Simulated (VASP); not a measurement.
A run of VASP 6.6.1 is set up as follows.

The input INCAR:

```
SYSTEM = BaTiO3
PREC = Accurate
ENCUT = 600
EDIFF = 1E-6
ISMEAR = 0
SIGMA = 0.05
LREAL = .False.
LASPH = .True.
NELM = 120
ALGO = Normal
ISIF = 2
LWAVE = .False.
LCHARG = .False.
GGA = RE
NBANDS = 28
GGA_COMPAT = .False.
```

Contents of KPOINTS:

```
regular mesh
0
Gamma
  5 5 5
  0 0 0
```

POSCAR

```
BaTiO3
1.0
    4.0060000000     -0.0200300000     -0.0200300000
   -0.0200300000      4.0060000000     -0.0200300000
   -0.0200300000     -0.0200300000      4.0060000000
Ba Ti O
1 1 3
Direct
    0.5000000000      0.5000000000      0.5000000000
    0.0000000000      0.0000000000      0.0000000000
    0.5000000000      0.0000000000      0.0000000000
    0.0000000000      0.5000000000      0.0000000000
    0.0000000000      0.0000000000      0.5000000000
```

Potentials or basis: VASP PAW PBE potentials, release 64 (Ba_sv, Ti_sv, O).

The run is started by

```sh
$ cat potpaw_PBE.64/Ba_sv/POTCAR potpaw_PBE.64/Ti_sv/POTCAR potpaw_PBE.64/O/POTCAR > POTCAR
$ mpirun -np 1 vasp_std > vasp.out
```

Problem. What does it give for the pressure?

Solution. 6.4 GPa.

Problem. Predict the band gap on the k mesh.

Solution. 1.82 eV.

Stress tensor (GPa, compression positive):
```
6.39 1.26 1.26
1.26 6.39 1.26
1.26 1.26 6.39
```

Caveat: the cell stands under pressure; the PAW data sets were made with another functional, which shifts forces and pressure a little; spin-orbit coupling is left out, which moves the levels of the heavy elements. A k mesh can miss the band edges.

The revPBE single point behind this (5 atoms in its input) took 44 s of wall time on one MPI rank of Intel Xeon 8481C. The host was shared, so the time is rough.
